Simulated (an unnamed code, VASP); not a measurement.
Al in VASP and in the unnamed code

```
Al
1.0
     0.00000    2.01946    2.01946
     2.01946    0.00000    2.01946
     2.01946    2.01946    0.00000
Al
1
Direct
  0.00000 0.00000 0.00000
```

Alike in both runs: task single point; functional r2SCAN; k mesh 8 × 8 × 8; occupations gaussian, width 0.1 eV; no spin polarisation.

```csv
,VASP,unnamed code
version,VASP 6.6.1,unnamed code
potentials or method,"VASP PAW PBE potentials, release 64 (Al)","scalar-relativistic, plane waves, PAW"
plane-wave cutoff (eV),520,500
valence electrons in the cell,3,3
```

```csv
,VASP,unnamed code,unnamed code less VASP
gap on the k mesh at the Fermi level (eV),none,none,-
pressure (GPa),-2.9,-2.6,+0.28
```

VASP's potentials were made for PBE, not for r2SCAN. A gap of «none» marks a metal or a gap that the smearing closes. With one functional, cell and mesh, what is left measures potentials, basis and numerics.

Run times:

- unnamed code: 0.47 s of wall time on 8 threads of an Intel Xeon Platinum 8259CL (Skylake/Cascade Lake), started by `dft run input.yaml --threads 8 --pin off --max-ram 20480MiB --backend cpu --events-out ev --progress --plain --runs-dir out`.

Each time is that of a single run on a host shared with other jobs, which can slow it. A run may also have computed things that aren't shown. The unnamed code was a development build. These times show the scale of the cost.
